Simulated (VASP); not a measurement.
## Li8OF6 (a cell with a defect): single point with PBEsol+D3(BJ)

Li8OF6 (a cell with a defect):

```
F O Li
1.0
     8.01519    0.00000    0.00000
     0.00000    4.00759    0.00000
     0.00000    0.00000    4.00759
F O Li
6 1 8
Direct
  0.75177 0.00440 0.99918
  0.99970 0.49580 0.99096
  0.99892 0.99938 0.49736
  0.50256 0.00251 0.50019
  0.25123 0.49814 0.50318
  0.74999 0.49780 0.50371
  0.50741 0.50134 0.99937
  0.99687 0.99893 0.00728
  0.50120 0.00239 0.99443
  0.24648 0.49684 0.99682
  0.74778 0.49974 0.00093
  0.24607 0.99641 0.49868
  0.74981 0.99449 0.49661
  0.00242 0.50404 0.49901
  0.49952 0.50902 0.50098
```

```json
{
 "Program": "VASP 6.6.1",
 "Task": "single point",
 "Functional": "PBEsol",
 "Dispersion": "D3(BJ)",
 "Potentials or basis": "VASP PAW PBE potentials, release 64 (F, O, Li_sv)",
 "Cutoff": "650 eV",
 "k mesh": "1 × 1 × 1, shifted",
 "Occupations": "fermi-dirac, width 0.05 eV",
 "Spin": "collinear spin",
 "Starting moments": "[0.0, 0.0, 0.0, 0.0, 0.0, 0.0, 0.429, 0.429, 0.429, 0.429, 0.429, 0.429, 0.0, 0.0, 0.429] μB"
}
```

| Property | Result |
| --- | --- |
| Largest force | 1.339 eV/Å |
| Net moment | 1.00 μB per cell |
| Site moments | F +0.00, +0.02, +0.01 (each value once); O +0.04; Li +0.03, +0.01, +0.00, +0.04, -0.00 (each value once) μB |
| Valence electrons inside the program's atomic spheres | F 6.14, 6.13 (each value once); O 5.01; Li 2.10, 2.11, 2.09, 2.08 (each value once) |
| Dispersion energy per atom | -0.151 eV |

Forces on the atoms (eV/Å):
```
F    1.158 -0.139  0.039
F   -0.196  0.088  0.196
F   -0.185 -0.031 -0.004
F   -0.204 -0.034 -0.030
F   -1.100  0.017 -0.093
F    1.300  0.078 -0.135
O   -0.898  0.071  0.038
Li  -0.248  0.024 -0.136
Li   0.188  0.009  0.071
Li   1.339  0.018  0.033
Li  -1.193 -0.018 -0.029
Li   0.770  0.042  0.011
Li  -0.762  0.091  0.054
Li  -0.053 -0.088  0.015
Li   0.085 -0.128 -0.030
```

Levels at points of the mesh, in eV from the Fermi level:
Spin up:
```csv
k point,band 34,band 35,band 36,band 37,band 38,band 39,band 40,band 41
"(0.25, 0.25, 0.25)",-2.92,-2.74,-2.33,-0.88,2.70,3.88,4.34,4.65
```
Spin down:
```
           k point  band 32  band 33  band 34  band 35  band 36  band 37  band 38  band 39  band 40  band 41
(0.25, 0.25, 0.25)    -6.67    -6.56    -2.74    -2.67    -2.28     0.88     3.20     4.32     4.96     5.12
```

Wall time 120 s on 1 thread of Intel Xeon 8481C (shared host), peak memory 0.39 GiB.

Caveat: the k points lie up to 0.78 Å⁻¹ apart; the cell carries a net charge on a neutralising background, which shifts energy and pressure; the cell is charged against a uniform background, so pressure and absolute levels hang on convention; the PAW data sets were made with another functional, which shifts forces and pressure a little.
